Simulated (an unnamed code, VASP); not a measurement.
**LaFeGe: VASP beside the unnamed code**

```
CELL_PARAMETERS angstrom
4.25983 0.00000 0.00000
-2.12992 3.68912 0.00000
0.00000 0.00000 4.31417
ATOMIC_POSITIONS crystal
La 0.00000 0.00000 0.00000
Ge 0.66667 0.33333 0.50000
Fe 0.33333 0.66667 0.50000
```

Alike in both runs: task single point; functional PBE; k mesh 7 × 7 × 6; occupations fermi-dirac, width 0.05 eV; collinear spin.

```csv
,VASP,unnamed code
version,VASP 6.6.1,unnamed code
potentials or method,"VASP PAW PBE potentials, release 64 (La, Ge_d, Fe)",unnamed-code PAW
plane-wave cutoff (eV),520,420
valence electrons in the cell,33,41
```

|  | VASP | unnamed code | unnamed code less VASP |
| --- | --- | --- | --- |
| gap on the k mesh at the Fermi level (eV) | none | none | - |
| pressure (GPa) | -1.6 | -1.5 | +0.07 |
| net moment per atom (μB) | 0.74 | 0.75 | +0.006 |
| size of the moment on the site where the two differ most (μB) | 2.29 | 2.25 | -0.037 |

Site moments also hang on the region over which each program counts them. A gap of «none» marks a metal or a gap that the smearing closes. VASP's potentials hold 33 valence electrons a cell and the unnamed code's 41, so a difference there can come from the potentials and not from the codes.

Neither program's run includes spin-orbit coupling.

How long it took:

|  | VASP | unnamed code |
| --- | --- | --- |
| wall time | not given | 14 s |
| run on | 1 core | 2 threads |
| processor | Intel Xeon Platinum 8259CL (Skylake/Cascade Lake) | Arm Neoverse V1 |
| launch command | `mpirun -np 1 vasp_std > vasp.out` | `dft run input.yaml --threads 2 --pin off --max-ram 5120MiB --backend cpu --events-out ev --progress --plain --runs-dir out` |

Each run was timed once on a shared host, so it is rough. A run may also have computed things that aren't shown. The unnamed code was a development build.
